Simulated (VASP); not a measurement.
Set up this calculation in VASP 6.6.1, as the native input.

* Task: single point
* Functional: PBEsol
* Potentials or basis: VASP PAW PBE potentials, release 64 (O, Te, Sr_sv)
* Cutoff: 600 eV
* k mesh: 4 × 4 × 4
* Occupations: gaussian, width 0.01 eV
* Spin: no spin polarisation
* Dipole correction: no
* Further INCAR settings: ALGO = Normal; EDIFF = 1e-06; NBANDS = 24

The structure of Sr2TeO lies in POSCAR:

```
Sr2TeO
1.0
    2.0688328729      1.1944412161      7.0354504452
   -2.0688328729      1.1944412161      7.0354504452
    0.0000000000     -2.3888824322      7.0354504452
O Te Sr
1 1 2
Direct
    1.0000000000      0.0000000000      0.0000000000
    0.5000000000      0.5000000000      0.5000000000
    0.2681616532      0.2681616532      0.2681616532
    0.7318383468      0.7318383468      0.7318383468
```

These files were run (other wordings do the same):

INCAR

```
SYSTEM = Sr2TeO
PREC     = Accurate       ! precision mode
ENCUT    = 600            ! plane-wave cutoff, eV
EDIFF    = 1E-6           ! SCF threshold, eV
ISMEAR   = 0              ! smearing method
SIGMA    = 0.01           ! smearing width, eV
LREAL    = .FALSE.        ! projectors in reciprocal space
LASPH    = .TRUE.         ! aspherical terms in the spheres
NELM     = 120            ! most SCF steps
ALGO     = Normal         ! electronic algorithm
ISIF     = 2              ! what is computed and relaxed
LWAVE    = .FALSE.        ! write WAVECAR
LCHARG   = .TRUE.         ! write CHGCAR
GGA      = PS             ! functional
LELF     = .TRUE.         ! ELF
LVHAR    = .TRUE.       
NBANDS   = 24             ! bands
GGA_COMPAT= .FALSE.
```

KPOINTS

```
regular mesh
0
G
  4 4 4
  0 0 0
```

Potentials or basis: VASP PAW PBE potentials, release 64 (O, Te, Sr_sv).

Command:

```console
$ cat potpaw_PBE.64/O/POTCAR potpaw_PBE.64/Te/POTCAR potpaw_PBE.64/Sr_sv/POTCAR > POTCAR
$ mpirun -np 1 vasp_std > vasp.out
```

It gave:

```
Pressure               : -1.4 GPa
Largest force          : 0.076 eV/Å
Band gap on the k mesh : 0.95 eV (least direct gap 1.00 eV)
```

Caveat: the k points lie up to 0.44 Å⁻¹ apart; the PAW data sets were made with another functional, which shifts forces and pressure a little; spin-orbit coupling is left out, which moves the levels of the heavy elements.

Wall time 2.4 min on 1 thread of Intel Xeon 8481C (shared host), peak memory 0.48 GiB.
